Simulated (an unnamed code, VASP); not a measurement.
## One calculation of MoSe, two programs

Contents of INCAR:

```
PREC = Accurate
ENCUT = 500
EDIFF = 1E-6
ISMEAR = 0
SIGMA = 0.1
LREAL = False
LASPH = True
NELM = 200
ALGO = Normal
ISIF = 2
LWAVE = False
LCHARG = False
ISPIN = 2
MAGMOM = 2 -2 0 0
LORBIT = 11
LMAXMIX = 4
LDAU = True
LDAUTYPE = 2
LDAUL = 2 -1
LDAUU = 4.38 0
LDAUJ = 0 0
LDAUPRINT = 1
GGA = PE
NBANDS = 32
GGA_COMPAT = False
```

File KPOINTS:

```
regular mesh
0
Gamma
  12 12 6
```

The input POSCAR:

```
MoSe
1.0
    0.0000000000      3.0263715716      3.0263715716
    6.0527431433      3.0263715716      3.0263715716
    6.0527431433      6.0527431433      0.0000000000
Mo Se
2 2
Direct
    0.0000000000      0.0000000000      1.0000000000
    0.0000000000      0.0000000000      0.5000000000
    0.5000000000      0.5000000000      0.0000000000
    0.5000000000      0.5000000000      0.5000000000
```

Input for the unnamed code:

```yaml
crystal:
  lattice:
    - [0.0, 3.0263715716, 3.0263715716]
    - [6.0527431433, 3.0263715716, 3.0263715716]
    - [6.0527431433, 6.0527431433, 0.0]
  atoms:
    - { symbol: Mo, position: [0.0, 0.0, 1.0], spin: 2.0 }
    - { symbol: Se, position: [0.5, 0.5, 0.0] }
    - { symbol: Mo, position: [0.0, 0.0, 0.5], spin: -2.0 }
    - { symbol: Se, position: [0.5, 0.5, 0.5] }
basis:
  ecutwfc: 420
kpoints:
  mp_grid: { grid: [12, 12, 6] }
hamiltonian:
  xc: pbe
  hubbard: { sites: [{ species: Mo, l: d, u_eff: 4.38 }] }
scf:
  occupations: { method: gaussian, width: 0.1 }
output:
  forces: true
  stress: true
  eigenvalues: true
  populations: true
magnetization:
  spin_polarized: true
```

Alike in both runs: task single point; functional PBE; k mesh 12 × 12 × 6; occupations gaussian, width 0.1 eV; collinear spin; Hubbard terms Mo d U = 4.38 eV.

```csv
,VASP,unnamed code
version,VASP 6.6.1,unnamed code
potentials or method,"VASP PAW PBE potentials, release 64 (Mo_sv, Se)","scalar-relativistic, plane waves, PAW"
plane-wave cutoff (eV),500,420
valence electrons in the cell,40,60
```

VASP gave:

| Quantity | Value |
| --- | --- |
| gap on the k mesh at the Fermi level (eV) | none |
| pressure (GPa) | -9.3 |
| net moment per atom (μB) | 0.00 |
| size of the moment on the site where the two differ most (μB) | 3.65 |

**Question.** Estimate the unnamed code's values.

**Answer.** gap on the k mesh at the Fermi level (eV): none; pressure (GPa): -7.9; net moment per atom (μB): 0.00; size of the moment on the site where the two differ most (μB): 3.59.

Site moments also hang on the region over which each program counts them. The programs project onto different local orbitals, so the same U acts differently, and such runs can settle in different states. A gap of «none» marks a metal or a gap that the smearing closes. VASP's potentials hold 40 valence electrons a cell and the unnamed code's 60, so a difference there can come from the potentials and not from the codes. The unnamed code's warnings: filled band counts differ across k points.

Cost of the runs:

- unnamed code: 98 s of wall time on 1 thread of an Intel Xeon at 2.5 GHz (Skylake/Cascade Lake), started by `dft run input.yaml --threads 1 --pin off --max-ram 2560MiB --backend cpu --events-out ev --progress --plain --runs-dir out`.

Each run was timed once on a shared host, so it is rough. A run may also have computed things that aren't shown. The unnamed code was a development build. These times show the scale of the cost.
